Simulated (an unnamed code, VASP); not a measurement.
# One calculation of ScAl2, two programs

INCAR

```
SYSTEM = ScAl2
PREC     = Accurate       ! precision mode
ENCUT    = 520            ! plane-wave cutoff, eV
EDIFF    = 1E-6           ! SCF threshold, eV
ISMEAR   = 1              ! smearing method
SIGMA    = 0.3            ! smearing width, eV
LREAL    = .False.        ! projectors in reciprocal space
LASPH    = .True.         ! aspherical terms in the spheres
NELM     = 80             ! most SCF steps
ALGO     = Normal         ! electronic algorithm
ISIF     = 2              ! what is computed and relaxed
LWAVE    = .False.        ! write WAVECAR
LCHARG   = .False.        ! write CHGCAR
GGA      = PS             ! functional
NBANDS   = 26             ! bands
```

File KPOINTS:

```
Automatic mesh
0
Gamma
  8 8 8
  0 0 0
```

Contents of POSCAR:

```
ScAl2
1.0
    0.0000000000      3.7776526849      3.7776526849
    3.7776526849      0.0000000000      3.7776526849
    3.7776526849      3.7776526849      0.0000000000
Sc Al
2 4
Direct
    0.5000000000      0.5000000000      0.5000000000
    0.7500000000      0.7500000000      0.7500000000
    0.1250000000      0.1250000000      0.1250000000
    0.6250000000      0.1250000000      0.1250000000
    0.1250000000      0.6250000000      0.1250000000
    0.1250000000      0.1250000000      0.6250000000
```

Input for the unnamed code:

```yaml
crystal:
  lattice:
    - [0.0, 3.7776526849, 3.7776526849]
    - [3.7776526849, 0.0, 3.7776526849]
    - [3.7776526849, 3.7776526849, 0.0]
  atoms:
    - { symbol: Sc, position: [0.5, 0.5, 0.5] }
    - { symbol: Sc, position: [0.75, 0.75, 0.75] }
    - { symbol: Al, position: [0.125, 0.125, 0.125] }
    - { symbol: Al, position: [0.625, 0.125, 0.125] }
    - { symbol: Al, position: [0.125, 0.625, 0.125] }
    - { symbol: Al, position: [0.125, 0.125, 0.625] }
basis:
  ecutwfc: 420
kpoints:
  mp_grid: { grid: [8, 8, 8] }
hamiltonian:
  xc: pbesol
scf:
  occupations: { method: cold, width: 0.3 }
output:
  forces: true
  stress: true
  eigenvalues: true
```

Alike in both runs: task single point; functional PBEsol; k mesh 8 × 8 × 8; no spin polarisation.

```csv
,VASP,unnamed code
version,VASP 6.6.1,unnamed code
potentials or method,"VASP PAW PBE potentials, release 64 (Sc_sv, Al)","scalar-relativistic, plane waves, PAW"
plane-wave cutoff (eV),520,420
occupations,"methfessel-paxton of order 1, width 0.3 eV","cold, width 0.3 eV"
valence electrons in the cell,34,34
```

```tsv
	VASP	unnamed code	unnamed code less VASP
gap on the k mesh at the Fermi level (eV)	none	none	-
pressure (GPa)	-0.9	-1.0	-0.11
```

VASP's potentials were made for PBE, not for PBEsol. A gap of «none» marks a metal or a gap that the smearing closes.

How long it took:

- unnamed code: 9.3 s of wall time on 1 thread of an Intel Xeon at 2.5 GHz (Skylake/Cascade Lake), started by `dft run input.yaml --threads 1 --pin off --max-ram 2560MiB --backend cpu --events-out ev --progress --plain --runs-dir out`.

Each time is that of a single run on a host shared with other jobs, which can slow it. A time includes anything else that the run computed. The unnamed code was a development build.
